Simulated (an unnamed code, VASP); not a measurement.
## Two plane-wave programs on NaTa3O2

```
CELL_PARAMETERS angstrom
3.04037 0.00000 0.00000
-1.52019 2.63304 0.00000
0.00000 0.00000 10.50796
ATOMIC_POSITIONS crystal
Na 0.00000 0.00000 0.50000
Ta 0.33333 0.66667 0.22484
Ta 0.66667 0.33333 0.77516
Ta 0.00000 0.00000 0.00000
O 0.66667 0.33333 0.34677
O 0.33333 0.66667 0.65323
```

Alike in both runs: functional PBE; k mesh 6 × 6 × 2; occupations gaussian, width 0.2 eV; no spin polarisation.

The unnamed code relaxed the structure, and its values are those at the end. VASP's run is a single point on that final structure, the one shown.

|  | VASP | unnamed code |
| --- | --- | --- |
| version | VASP 6.6.1 | unnamed code |
| potentials or method | VASP PAW PBE potentials, release 64 (Na_pv, Ta_pv, O) | scalar-relativistic, plane waves, PAW |
| plane-wave cutoff (eV) | 600 | 420 |
| valence electrons in the cell | 52 | 60 |

```tsv
	VASP	unnamed code	unnamed code less VASP
gap on the k mesh at the Fermi level (eV)	none	none	-
pressure (GPa)	-0.2	-0.3	-0.14
rms of the force components (eV/Å)	0.040	0.020	-0.0198
```

A gap of «none» marks a metal or a gap that the smearing closes. VASP's potentials hold 52 valence electrons a cell and the unnamed code's 60, so a difference there can come from the potentials and not from the codes.

The k mesh is coarse, so the values compare programs but aren't converged. Neither program's run includes spin-orbit coupling.

Time and hardware:

|  | unnamed code | VASP |
| --- | --- | --- |
| wall time | 22 s | not given |
| run on | 1 thread | 1 core |
| processor | Intel Xeon at 2.5 GHz (Skylake/Cascade Lake) | Intel Xeon 8259CL |
| launch command | `dft run input.yaml --threads 1 --pin off --max-ram 2560MiB --backend cpu --events-out ev --progress --plain --runs-dir out` | `mpirun -np 1 vasp_std > vasp.out` |

Each time is that of a single run on a shared host, so it is rough. The unnamed code's time covers its whole relaxation, of 4 steps. The unnamed code was a development build. These times show the scale of the cost.
